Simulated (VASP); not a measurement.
# Mg (P6_3/mmc) in VASP: further runs

The runs below take Mg through single point, relaxation of the atoms, with PBEsol.

All numbers are computed with VASP 6.6.1; they aren't measurements. Logs are shortened: lines on timing, memory, paths and dates and some standing lists are left out, and cuts for length are marked.

### Step 1. The cell of the first run

Symmetry: P6_3/mmc, No. 194, hexagonal system. Conventional cell: a = 3.231 Å, b = 3.231 Å, c = 5.245 Å, α = 90.00°, β = 90.00°, γ = 120.00°. Mg (site symmetry -6m2) has 12 Mg at 3.22 to 3.23 Å within 4.2 Å.

### Step 2. Single point, PBEsol

INCAR

```
SYSTEM = Mg
PREC = Accurate
ENCUT = 600
EDIFF = 1E-6
ISMEAR = -1
SIGMA = 0.05
LREAL = .False.
LASPH = .True.
NELM = 120
ALGO = Normal
ISIF = 2
LWAVE = .False.
LCHARG = .False.
GGA = PS
NBANDS = 9
GGA_COMPAT = .False.
```

KPOINTS

```
Automatic mesh
0
Gamma
  12 12 6
  0 0 0
```

POSCAR

```
Mg
1.0
    3.2305542618      0.0000000000      0.0000000000
   -1.6152771309      2.7977420590      0.0000000000
    0.0000000000      0.0000000000      5.2448063036
Mg
2
Direct
    0.3333333333      0.6666666667      0.2500000000
    0.6666666667      0.3333333333      0.7500000000
```

Potentials or basis: VASP PAW PBE potentials, release 64 (Mg).

Launch:

```sh
$ cat potpaw_PBE.64/Mg/POTCAR > POTCAR
$ mpirun -np 1 vasp_std > vasp.out
```

OUTCAR:

```text
SYSTEM = Mg
   PREC = Accurate
   ENCUT = 600
   EDIFF = 1E-6
   ISMEAR = -1
   LREAL = .False.
   LASPH = .True.
   NELM = 120
   ISIF = 2
   GGA = PS

 ion  position               nearest neighbor table
   1  0.333  0.667  0.250-   2 3.22   2 3.22   2 3.22   2 3.22   2 3.22   2 3.22
   2  0.667  0.333  0.750-   1 3.22   1 3.22   1 3.22   1 3.22   1 3.22   1 3.22

  LATTYP: Found a hexagonal cell.
 ALAT       =     3.2305542618
 C/A-ratio  =     1.6235004518

  Lattice vectors:

 A1 = (   3.2305542618,   0.0000000000,   0.0000000000)
 A2 = (  -1.6152771309,   2.7977420590,   0.0000000000)
 A3 = (   0.0000000000,   0.0000000000,   5.2448063036)

Analysis of symmetry for initial positions (statically):
=====================================================================
 Subroutine PRICEL returns:
 Original cell was already a primitive cell.

 Routine SETGRP: Setting up the symmetry group for a
 hexagonal supercell.

 Subroutine GETGRP returns: Found 24 space group operations
 (whereof 12 operations were pure point group operations)
 out of a pool of 24 trial point group operations.

The static configuration has the point symmetry D_3d.
 The point group associated with its full space group is D_6h.

Analysis of symmetry for dynamics (positions and initial velocities):
=====================================================================
 Subroutine PRICEL returns:
 Original cell was already a primitive cell.

 Routine SETGRP: Setting up the symmetry group for a
 hexagonal supercell.

 Subroutine GETGRP returns: Found 24 space group operations
 (whereof 12 operations were pure point group operations)
 out of a pool of 24 trial point group operations.

The dynamic configuration has the point symmetry D_3d.
 The point group associated with its full space group is D_6h.

 Subroutine INISYM returns: Found 24 space group operations
 (whereof 12 operations are pure point group operations),
 and found     1 'primitive' translations

----------------------------------------------------------------------------------------

                                     Primitive cell

  volume of cell :      47.4039

  direct lattice vectors                    reciprocal lattice vectors
     3.230554262  0.000000000  0.000000000     0.309544406  0.178715546  0.000000000
    -1.615277131  2.797742059  0.000000000     0.000000000  0.357431092  0.000000000
     0.000000000  0.000000000  5.244806304     0.000000000  0.000000000  0.190664811

  length of vectors
     3.230554262  3.230554262  5.244806304     0.357431092  0.357431092  0.190664811

  position of ions in fractional coordinates (direct lattice)
     0.333333333  0.666666667  0.250000000
     0.666666667  0.333333333  0.750000000

  ion indices of the primitive-cell ions
   primitive index   ion index
                 1           1
                 2           2

----------------------------------------------------------------------------------------

 KPOINTS: Automatic mesh

Automatic generation of k-mesh.
 Grid dimensions read from file:
 generate k-points for:   12   12    6

 Generating k-lattice:

  Cartesian coordinates                     Fractional coordinates (reciprocal lattice)
     0.025795367  0.014892962  0.000000000     0.083333333  0.000000000  0.000000000
     0.000000000  0.029785924  0.000000000     0.000000000  0.083333333  0.000000000
     0.000000000  0.000000000  0.031777468     0.000000000  0.000000000  0.166666667

  Length of vectors
     0.029785924  0.029785924  0.031777468

  Shift w.r.t. Gamma in fractional coordinates (k-lattice)
     0.000000000  0.000000000  0.000000000

 Subroutine IBZKPT returns following result:
 ===========================================

 Found     76 irreducible k-points:

 Following reciprocal coordinates:
            Coordinates               Weight
  0.000000  0.000000  0.000000      1.000000
  0.083333  0.000000  0.000000      6.000000
  0.166667 -0.000000  0.000000      6.000000
  0.250000 -0.000000  0.000000      6.000000
  0.333333  0.000000  0.000000      6.000000
  0.416667  0.000000  0.000000      6.000000
[... 16 lines left out ...]
  0.250000 -0.000000  0.166667     12.000000
  0.333333  0.000000  0.166667     12.000000
 [... further k-points ...]
   k-points           NKPTS =     76   k-points in BZ     NKDIM =     76   number of bands    NBANDS=      9
   number of dos      NEDOS =    301   number of ions     NIONS =      2
   total plane-waves  NPLWV =  32928
   dimension x,y,z NGX =    28 NGY =   28 NGZ =   42
   dimension x,y,z NGXF=    56 NGYF=   56 NGZF=   84
   ions per type =               2
   NGX,Y,Z   is equivalent  to a cutoff of  14.41, 14.41, 13.31 a.u.
   NGXF,Y,Z  is equivalent  to a cutoff of  28.82, 28.82, 26.63 a.u.
 SYSTEM =  Mg
   PREC   = accura    normal or accurate (medium, high low for compatibility)
   ISTART =      0    job   : 0-new  1-cont  2-samecut
   ICHARG =      2    charge: 1-file 2-atom 10-const
   ISPIN  =      1    spin polarized calculation?
   LNONCOLLINEAR =      F non collinear calculations
   LSORBIT =      F    spin-orbit coupling
   LASPH  =      T    aspherical Exc in radial PAW
   ENCUT  =  600.0 eV  44.10 Ry    6.64 a.u.   6.45  6.45 10.48*2*pi/ulx,y,z
   NELM   =    120;   NELMIN=  2; NELMDL= -5     # of ELM steps
   EDIFF  = 0.1E-05   stopping-criterion for ELM
   LREAL  =      F    real-space projection
   EDIFFG = 0.1E-04   stopping-criterion for IOM
   NSW    =      0    number of steps for IOM
   IBRION =     -1    ionic relax: 0-MD 1-quasi-New 2-CG
   NFREE  =      0    steps in history (QN), initial steepest desc. (CG)
   ISIF   =      2    stress and relaxation
   ISYM   =      2    0-nonsym 1-usesym 2-fastsym
   POTIM  = 0.5000    time-step for ionic-motion
   TEBEG  =    0.0;   TEEND  =   0.0 temperature during run
   PSTRESS=    0.0 pullay stress
   NELECT =       4.0000    total number of electrons
   NUPDOWN=      -1.0000    fix difference up-down
   EMIN   =  10.00;   EMAX   =-10.00  energy-range for DOS
   EFERMI =   0.00;   METHOD = LEGACY
   ISMEAR =    -1;   SIGMA  =   0.05  broadening in eV -4-tet -1-fermi 0-gaus
   EFERMI_NEDOS =   21; number of points for ismear=-14 and -15
   IALGO  =     38    algorithm
   IMIX   =      4    mixing-type and parameters
     AMIX     =   0.40;   BMIX     =  1.00
     AMIX_MAG =   1.60;   BMIX_MAG =  1.00
  volume/ion in A,a.u.               =      23.70       159.95
  Fermi-wavevector in a.u.,A,eV,Ry     =   0.718053  1.356924  7.015174  0.515601
  Thomas-Fermi vector in A             =   1.806892
   LORBIT       =      0    0 simple, 1 ext, 2 COOP (PROOUT), +10 PAW based schemes
   GGA     = PS    functional components
   LHFCALC =     F    Hartree Fock is set to
   AEXX    =    0.0000 exact exchange contribution
   IVDW    =     0    specifies the selected vdW correction
   LEPSILON=     F    determine dielectric tensor
   LRPA    =     F    only Hartree local field effects (RPA)
 non-spin polarized calculation
  energy-cutoff  :      600.00
  volume of cell :       47.40
 maximum number of plane-waves:      1611
 NGX is ok and might be reduce to    28

 number of electron       4.0000000 magnetization

 Free energy of the ion-electron system (eV)
  ---------------------------------------------------
  ext. energy  EPLUGINS =         0.00000000
  ---------------------------------------------------
  free energy    TOTEN  =        -3.43997615 eV

  energy without entropy =       -3.43133387  energy(sigma->0) =       -3.43565501

 E-fermi :   2.3781     XC(G=0):  -8.4341

 val. band max:        2.3585737207   @ k =   0.4167   0.1667   0.5000
 cond. band min:       2.3911715908   @ k =   0.2500   0.0833   0.0000
 fundamental gap:      0.0325978700
 Fermi energy:         2.3780758524

 k-point     1 :       0.0000    0.0000    0.0000
  band No.  band energies     occupation
      1      -4.3638      2.00000
      2       0.7953      2.00000
      3       1.1895      2.00000
      4      13.1704      0.00000
      5      13.1704      0.00000
      6      13.2240      0.00000
      7      13.2240      0.00000
      8      14.0641      0.00000
      9      15.5728      0.00000

 k-point     2 :       0.0833    0.0000    0.0000
  band No.  band energies     occupation
      1      -4.2301      2.00000
      2       0.9179      2.00000
      3       1.3199      2.00000
      4      10.9162      0.00000
      5      11.9556      0.00000
      6      12.7747      0.00000
      7      14.6297      0.00000
      8      14.9102      0.00000
      9      15.5257      0.00000

 k-point     3 :       0.1667   -0.0000    0.0000
  band No.  band energies     occupation
      1      -3.8299      2.00000
      2       1.2859      2.00000
      3       1.7065      2.00000
      4       8.4391      0.00000
      5      10.9383      0.00000
      6      11.5983      0.00000
      7      13.0999      0.00000
      8      13.8931      0.00000
      9      15.4931      0.00000

 k-point     4 :       0.2500   -0.0000    0.0000
  band No.  band energies     occupation
      1      -3.1665      2.00000
      2       1.8998      1.99986
      3       2.3282      1.46131
      4       6.1464      0.00000
      5      10.1484      0.00000
      6      10.3230      0.00000
      7      10.7943      0.00000
      8      12.3211      0.00000
      9      14.6161      0.00000

 k-point     5 :       0.3333    0.0000    0.0000
  band No.  band energies     occupation
      1      -2.2453      2.00000
      2       2.7597      0.00097
      3       3.0014      0.00001
      4       4.2530      0.00000
      5       8.7040      0.00000
      6       8.8628      0.00000
      7       9.5856      0.00000
      8      11.2317      0.00000
      9      13.9826      0.00000

 k-point     6 :       0.4167    0.0000    0.0000
  band No.  band energies     occupation
      1      -1.0741      2.00000
      2       1.9376      1.99970
      3       3.8637      0.00000
      4       4.5413      0.00000
      5       6.8563      0.00000
      6       7.3159      0.00000
      7       9.2485      0.00000
      8      10.6529      0.00000
      9      13.5993      0.00000
[... 169 lines left out ...]
 k-point    21 :       0.0833    0.0000    0.1667
  band No.  band energies     occupation
      1      -4.0780      2.00000
      2      -0.4989      2.00000
      3       3.0010      0.00001
      4      11.0196      0.00000
      5      12.0813      0.00000
      6      12.5351      0.00000
      7      13.2053      0.00000
      8      14.5784      0.00000
      9      14.6947      0.00000

 k-point    22 :       0.1667   -0.0000    0.1667
  band No.  band energies     occupation
      1      -3.6784      2.00000
      2      -0.1148      2.00000
      3       3.3673      0.00000
      4       8.5710      0.00000
      5      11.0663      0.00000
      6      11.3537      0.00000
      7      12.2406      0.00000
      8      13.7067      0.00000
      9      14.1407      0.00000

 k-point    23 :       0.2500   -0.0000    0.1667
  band No.  band energies     occupation
      1      -3.0160      2.00000
      2       0.5203      2.00000
      3       3.9466      0.00000
      4       6.3026      0.00000
      5       9.3790      0.00000
      6      10.2768      0.00000
      7      11.1628      0.00000
      8      13.0797      0.00000
      9      13.3750      0.00000

 k-point    24 :       0.3333    0.0000    0.1667
  band No.  band energies     occupation
      1      -2.0962      2.00000
      2       1.3915      2.00000
      3       3.9373      0.00000
      4       5.0722      0.00000
      5       7.4036      0.00000
      6       9.7139      0.00000
      7      10.0697      0.00000
      8      11.6659      0.00000
      9      12.8067      0.00000

 [... further k-points ...]

------------------------ aborting loop because EDIFF is reached ----------------------------------------

  FORCE on cell =-STRESS in cart. coord.  units (eV):
  Direction    XX          YY          ZZ          XY          YZ          ZX
  --------------------------------------------------------------------------------------
  -------------------------------------------------------------------------------------
  Total       -0.4646181     -0.4646181     -0.6492312      0.0000000      0.0000000      0.0000000
  in kB      -15.7033572    -15.7033572    -21.9429887      0.0000000      0.0000000      0.0000000
  external PRESSURE =     -17.7832344 kB  Pullay stress =       0.0000000 kB

 VOLUME and BASIS-vectors are now :
 -----------------------------------------------------------------------------
  energy-cutoff  :      600.00
  volume of cell :       47.40
      direct lattice vectors                 reciprocal lattice vectors
     3.230554262  0.000000000  0.000000000     0.309544406  0.178715546  0.000000000
    -1.615277131  2.797742059  0.000000000     0.000000000  0.357431092  0.000000000
     0.000000000  0.000000000  5.244806304     0.000000000  0.000000000  0.190664811

 POSITION                                       TOTAL-FORCE (eV/Angst)
 -----------------------------------------------------------------------------------
     -0.00000      1.86516      1.31120         0.000000     -0.000000      0.000000
      1.61528      0.93258      3.93360        -0.000000      0.000000      0.000000
 -----------------------------------------------------------------------------------
    total drift:                                0.000000     -0.000000      0.000000

  FREE ENERGIE OF THE ION-ELECTRON SYSTEM (eV)
  ---------------------------------------------------
  free  energy   TOTEN  =        -3.4399761471 eV

  energy  without entropy=       -3.4313338668  energy(sigma->0) =       -3.43565501
```

Wall time 37 s (1 thread of Intel Xeon 8481C, shared host); peak memory 0.19 GiB.

Results:

- Free energy: -3.4400 eV
- Pressure: -1.8 GPa
- Band gap on the k mesh: zero (bands 2 and 3 overlap by 2.23 eV)

Levels at points of the mesh, in eV from the Fermi level:
```csv
k point,band 1,band 2,band 3,band 4,band 5,band 6,band 7
"(0.00, 0.00, 0.00)",-6.74,-1.58,-1.19,10.79,10.79,10.85,10.85
"(0.50, 0.00, 0.00)",-2.05,-2.04,2.66,3.05,3.24,3.66,6.76
"(0.00, 0.00, 0.50)",-5.38,-5.38,4.99,4.99,11.53,11.53,11.53
"(0.50, 0.00, 0.50)",-1.02,-1.02,-0.40,-0.40,7.91,7.91,7.97
```

Caveat: the PAW data sets were made with another functional, which shifts forces and pressure a little.

### Step 3. Single point, PBEsol

This run uses another cell than the first one, of 23.24 Å³/atom.

INCAR

```
ALGO = Normal ; EDIFF = 1E-6
ENCUT = 600 ; GGA = PS
GGA_COMPAT = F ; ISIF = 2
ISMEAR = -1 ; LASPH = T
LCHARG = F ; LREAL = F
LWAVE = F ; NBANDS = 9
NELM = 120 ; PREC = Accurate
SIGMA = 0.05
```

KPOINTS

```
k-points
0
Gamma
  12 12 7
```

POSCAR

```
Mg
1.0
    3.2093000000      0.0000000000      0.0000000000
   -1.6046500000      2.7793353284      0.0000000000
    0.0000000000      0.0000000000      5.2103000000
Mg
2
Direct
    0.3333333333      0.6666666667      0.2500000000
    0.6666666667      0.3333333333      0.7500000000
```

Potentials or basis: VASP PAW PBE potentials, release 64 (Mg).

Launch:

```sh
$ cat potpaw_PBE.64/Mg/POTCAR > POTCAR
$ mpirun -np 1 vasp_std > vasp.out
```

It took 26 s on 1 thread of Intel Xeon 8481C, shared host; peak memory 0.19 GiB.

It converged, with:

```
Free energy            : -3.4453 eV
Pressure               : -1.2 GPa
Band gap on the k mesh : zero (bands 2 and 3 overlap by 2.24 eV)
```

Stress tensor (GPa, compression positive):
```
-0.92  0.00  0.00
 0.00 -0.92  0.00
 0.00  0.00 -1.77
```

Levels at points of the mesh, in eV from the Fermi level:
```tsv
k point	band 1	band 2	band 3	band 4	band 5
(0.00, 0.00, 0.00)	-6.82	-1.61	-1.18	10.91	10.91
(0.50, 0.00, 0.00)	-2.07	-2.06	2.69	3.06	3.30
```

Caveat: the PAW data sets were made with another functional, which shifts forces and pressure a little.

### Step 4. Relaxation of the atoms, PBEsol

This run uses another cell than the first one, of 23.24 Å³/atom.

INCAR

```
SYSTEM = Mg
PREC = Accurate ; ENCUT = 520
EDIFF = 1E-7 ; ISMEAR = -1
SIGMA = 0.05 ; LREAL = .FALSE.
LASPH = .TRUE. ; NELM = 120
ALGO = Normal ; ISIF = 2
LWAVE = .FALSE. ; LCHARG = .FALSE.
GGA = PS ; IBRION = 2
NSW = 80 ; EDIFFG = -0.01
GGA_COMPAT = .FALSE. ; NELMIN = 4
```

KPOINTS

```
Automatic mesh
0
G
  12 12 7
  0 0 0
```

POSCAR is that of step 3.

Launch:

```sh
$ cat potpaw_PBE.64/Mg/POTCAR > POTCAR
$ mpirun -np 1 vasp_std > vasp.out
```

Run time: 11 s. Hardware: 1 thread of Intel Xeon 8481C, shared host; peak memory 0.16 GiB.

It converged, with:

```
Free energy             : -3.4452 eV
Pressure after relaxing : -1.2 GPa
Band gap on the k mesh  : zero (bands 2 and 3 overlap by 2.24 eV)
```

Stress tensor (GPa, compression positive):
```
-0.92  0.00  0.00
 0.00 -0.92  0.00
 0.00  0.00 -1.77
```

Final structure:
```
Mg
1.0
     3.20930    0.00000    0.00000
    -1.60465    2.77934    0.00000
     0.00000    0.00000    5.21030
Mg
2
Direct
  0.33333 0.66667 0.25000
  0.66667 0.33333 0.75000
```

Levels at points of the mesh, in eV from the Fermi level:
| k point | band 1 | band 2 | band 3 | band 4 | band 5 |
| --- | --- | --- | --- | --- | --- |
| (0.00, 0.00, 0.00) | -6.82 | -1.61 | -1.18 | 10.91 | 10.92 |
| (0.50, 0.00, 0.00) | -2.07 | -2.06 | 2.69 | 3.06 | 3.30 |

Caveat: the PAW data sets were made with another functional, which shifts forces and pressure a little.

### Step 5. Summary

| task | cell | k mesh | cutoff (eV) | gap on the mesh (eV) | pressure (GPa) |
| --- | --- | --- | --- | --- | --- |
| single point | a = 3.231, b = 3.231, c = 5.245 Å, angles 90.0, 90.0, 120.0°, 2 atoms | 12 × 12 × 6 | 600 | none | -1.8 |
| single point | a = 3.209, b = 3.209, c = 5.210 Å, angles 90.0, 90.0, 120.0°, 2 atoms | 12 × 12 × 7 | 600 | none | -1.2 |
| relaxation of the atoms | atoms relaxed from a = 3.209, b = 3.209, c = 5.210 Å, angles 90.0, 90.0, 120.0°, 2 atoms | 12 × 12 × 7 | 520 | none | -1.2 |

Alike in all rows: level PBEsol; potentials or basis VASP PAW PBE potentials, release 64 (Mg); no spin polarisation; smearing fermi-dirac 0.05 eV.

Caveats: the PAW data sets were made with another functional, which shifts forces and pressure a little.

Total energies depend on the potentials used, so only differences within one code and one set of settings carry meaning.

The gap in the log of VASP goes by the Fermi energy; the results here count the filled bands.